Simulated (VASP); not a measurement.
A run of VASP 6.6.1 is set up as follows.

INCAR

```
PREC     = Accurate       # precision mode
ENCUT    = 520            # plane-wave cutoff, eV
EDIFF    = 1E-6           # SCF threshold, eV
ISMEAR   = 0              # smearing method
SIGMA    = 0.1            # smearing width, eV
LREAL    = F              # projectors in reciprocal space
LASPH    = T              # aspherical terms in the spheres
NELM     = 60             # most SCF steps
ALGO     = Fast           # electronic algorithm
ISIF     = 2              # what is computed and relaxed
LWAVE    = F              # write WAVECAR
LCHARG   = F              # write CHGCAR
GGA      = PE             # functional
NBANDS   = 20             # bands
```

File KPOINTS:

```
regular mesh
0
Gamma
  28 28 28
```

Contents of POSCAR:

```
Mn
1.0
   -1.3365669000      1.3365669000      3.4392697630
    1.3365669000     -1.3365669000      3.4392697630
    1.3365669000      1.3365669000     -3.4392697630
Mn
2
Direct
    0.1546369707      0.1546369707      0.0000000000
    0.8453630293      0.8453630293      0.0000000000
```

Potentials or basis: VASP PAW PBE potentials, release 64 (Mn_pv).

Run with:

```sh
$ cat potpaw_PBE.64/Mn_pv/POTCAR > POTCAR
$ mpirun -np 1 vasp_std > vasp.out
```

(1) Estimate the band gap on the k mesh.

(2) Estimate the pressure.

(3) Estimate the largest force.

## Answers

(1) zero (bands 13 and 14 overlap by 1.77 eV).

(2) 0.2 GPa.

(3) 0.025 eV/Å.

Caveat: the run has no spin polarisation.

Timing: the PBE single point behind this (2 atoms in its input) needed 27 min of wall time on one MPI rank of Intel Xeon 8259CL. The host was shared, so the time is rough.
